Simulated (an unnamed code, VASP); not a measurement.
## Mo in VASP and in the unnamed code

```
Mo
1.0
    -1.55618    1.55618    1.55618
     1.55618   -1.55618    1.55618
     1.55618    1.55618   -1.55618
Mo
1
Cartesian
  0.0000 0.0000 0.0000
```

Alike in both runs: functional LDA; k mesh 8 × 8 × 8; occupations gaussian, width 0.1 eV; no spin polarisation.

The unnamed code relaxed the structure, and its values are those at the end. VASP's run is a single point on that final structure, the one shown.

|  | VASP | unnamed code |
| --- | --- | --- |
| version | VASP 6.6.1 | unnamed code |
| potentials or method | VASP PAW LDA potentials, release 64 (Mo_sv), cutoff 520 eV | scalar-relativistic, plane waves, PAW |
| valence electrons in the cell | 14 | 14 |

The unnamed code gave:

```
gap on the k mesh at the Fermi level (eV) : none
pressure (GPa)                            : 0.2
```

Question: What did VASP give for the same quantities?

Answer: gap on the k mesh at the Fermi level (eV): none; pressure (GPa): 1.2.

LDA's correlation is that of Perdew and Zunger in VASP and of Perdew and Wang (1992) in the unnamed code. A gap of «none» marks a metal or a gap that the smearing closes.

How long it took:

|  | VASP | unnamed code |
| --- | --- | --- |
| wall time | not given | 0.79 s |
| run on | 1 core | 4 threads |
| processor | Intel Xeon 6975P-C (Granite Rapids) | Intel Xeon Platinum 8375C (Ice Lake) |
| launch command | `mpirun -np 1 vasp_std > vasp.out` | `dft run input.yaml --threads 4 --pin off --max-ram 10240MiB --backend cpu --events-out ev --progress --plain --runs-dir out` |

Each time is that of a single run on a shared host, so it is rough. The unnamed code's time covers its whole relaxation, of 5 steps. The unnamed code was a development build.
